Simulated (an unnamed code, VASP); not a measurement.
## C: VASP beside the unnamed code

```xyz
4
Lattice="2.4640 0.0000 0.0000 -1.2320 2.1339 0.0000 0.0000 0.0000 6.7110" Properties=species:S:1:pos:R:3 pbc="T T T"
C     0.0000    0.0000    1.6778
C     0.0000    0.0000    5.0333
C     0.0000    1.4226    1.6778
C     1.2320    0.7113    5.0333
```

Alike in both runs: task relaxation of cell and atoms; functional RPBE; k mesh 8 × 8 × 3; occupations fermi-dirac, width 0.05 eV; no spin polarisation.

```csv
,VASP,unnamed code
version,VASP 6.6.1,unnamed code
potentials or method,"VASP PAW PBE potentials, release 64 (C), cutoff 600 eV","plane waves (420 eV) with PAW, scalar-relativistic"
valence electrons in the cell,16,16
```

The unnamed code gave:

```
relaxed volume (Å³/atom)                                     : 12.83
relaxed cell length with the largest relative difference (Å) : 9.655
```

Task: Which values does VASP return?

Result: Relaxed volume (Å³/atom): 11.01; relaxed cell length with the largest relative difference (Å): 8.282.

VASP's potentials were made for PBE, not for RPBE. One of these differences is far larger than is usual between the two programs; its cause wasn't traced.

Noted on VASP's run: the volume moved by over 15 %.
